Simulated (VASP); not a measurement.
A run of VASP 6.6.1:

POSCAR

```
Si
1.0
   -2.3311717874      2.3311717874      1.3067311147
    2.3311717874     -2.3311717874      1.3067311147
    2.3311717874      2.3311717874     -1.3067311147
Si
2
Direct
    0.2500000000      0.7500000000      0.5000000000
    0.5000000000      0.5000000000      0.0000000000
```

File INCAR.step1:

```
SYSTEM = Si
PREC = Accurate
ENCUT = 520
ISMEAR = -1
SIGMA = 0.08
LREAL = .False.
LASPH = .True.
NELM = 60
NBANDS = 11
GGA = PE
ALGO = Normal
EDIFF = 1E-4
LWAVE = .True.
LCHARG = .False.
```

Contents of INCAR.step2:

```
SYSTEM = Si
PREC = Accurate
ENCUT = 520
EDIFF = 1E-8
ISMEAR = -1
SIGMA = 0.08
LREAL = .False.
LASPH = .True.
NELM = 60
ALGO = Normal
ISIF = 2
LWAVE = .False.
LCHARG = .False.
METAGGA = R2SCAN
LMIXTAU = .True.
LEFG = .True.
NBANDS = 11
ISTART = 1
```

KPOINTS

```
Automatic mesh
0
Gamma
  16 16 16
  0 0 0
```

Potentials or basis: VASP PAW PBE potentials, release 64 (Si).

Command:

```sh
$ cat potpaw_PBE.64/Si/POTCAR > POTCAR
$ cp INCAR.step1 INCAR
$ mpirun -np 1 vasp_std > vasp.out
$ cp INCAR.step2 INCAR
$ mpirun -np 1 vasp_std > vasp.out
```

Hardware: 1 thread of Intel(R) Xeon(R) 6975P-C (Granite Rapids), with other jobs on the host.

Question: Estimate the wall time of this run.

Answer: Run time: 5.1 min on 1 thread of Intel(R) Xeon(R) 6975P-C (Granite Rapids) (shared host), peak memory 0.22 GiB. Counts: k points 349.
